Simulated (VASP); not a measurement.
## TiO2: single point with PBE

Crystal: TiO2.

```
Ti O
1.0
    -1.87786    1.87786    4.51495
     1.87786   -1.87786    4.51495
     1.87786    1.87786   -4.51495
Ti O
2 4
Direct
  0.00000 0.00000 0.00000
  0.75000 0.25000 0.50000
  0.21596 0.21596 0.00000
  0.96596 0.46596 0.50000
  0.53404 0.03404 0.50000
  0.78404 0.78404 0.00000
```

```yaml
Program: VASP 6.6.1
Task: single point
Functional: PBE
Potentials_or_basis: VASP PAW PBE potentials, release 64 (Ti_sv, O)
Cutoff: 520 eV
k_mesh: 10 × 10 × 10
Occupations: gaussian, width 0.02 eV
Spin: no spin polarisation
```

The pressure is 18.8 GPa and the largest force is 0.031 eV/Å. The band gap on the k mesh is 1.96 eV (least direct gap 2.47 eV).

Forces in eV/Å, atoms in the order of the input:
```
Ti   0.000  0.000  0.000
Ti   0.000  0.000  0.000
O    0.000  0.000  0.031
O    0.000  0.000  0.031
O    0.000  0.000 -0.031
O    0.000  0.000 -0.031
```

Levels at points of the mesh, in eV from the valence-band top:
```tsv
k point	band 21	band 22	band 23	band 24	band 25	band 26	band 27	band 28
(0.00, 0.00, 0.00)	-0.73	-0.73	-0.69	-0.69	1.96	2.92	3.71	3.71
(0.50, 0.00, 0.00)	-2.18	-1.17	-0.96	-0.69	3.28	3.37	3.72	3.94
(0.50, 0.50, 0.00)	-2.41	-2.41	0.00	0.00	3.63	3.63	4.08	4.08
(0.50, 0.50, 0.50)	-1.44	-1.44	-0.30	-0.30	2.42	2.42	3.82	3.82
```

Run time: 3.5 min on 1 thread of AMD EPYC 9R45 96-Core Processor (Zen 5), on a shared host, peak memory 0.31 GiB.

Caveat: the cell stands under pressure. A k mesh can miss the band edges.
